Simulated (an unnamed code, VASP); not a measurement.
Two plane-wave programs on BN

```
B N
1.0
     0.00000    1.90528    1.61949
     1.90528    0.00000    1.61949
     1.90528    1.90528    0.00000
B N
1 1
Direct
  0.00000 0.00000 0.00000
  0.75000 0.75000 0.75000
```

Alike in both runs: task single point; functional r2SCAN; k mesh 12 × 12 × 12; occupations gaussian, width 0.05 eV; no spin polarisation.

|  | VASP | unnamed code |
| --- | --- | --- |
| version | VASP 6.6.1 | unnamed code |
| potentials or method | VASP PAW PBE potentials, release 64 (B_h, N_h) | scalar-relativistic, plane waves, PAW |
| plane-wave cutoff (eV) | 1460 | 500 |
| valence electrons in the cell | 8 | 8 |

|  | VASP | unnamed code | unnamed code less VASP |
| --- | --- | --- | --- |
| gap on the k mesh at the Fermi level (eV) | 2.57 | 2.58 | +0.010 |
| least direct gap on the mesh (eV) | 8.22 | 8.24 | +0.021 |
| pressure (GPa) | -1.0 | -0.6 | +0.41 |
| traceless stress, the component that is largest in VASP (GPa) | 55.21 | 55.05 | -0.160 |

VASP's potentials were made for PBE, not for r2SCAN.

Cost of the runs:

- unnamed code: 1.8 s of wall time on 1 thread of an Intel Xeon 6975P-C (Granite Rapids), started by `dft run input.yaml --threads 1 --pin off --max-ram 2560MiB --backend cpu --events-out ev --progress --plain --runs-dir out`.

Each run was timed once on a shared host, so it is rough. A run may also have computed things that aren't shown. The unnamed code was a development build. These times show the scale of the cost.
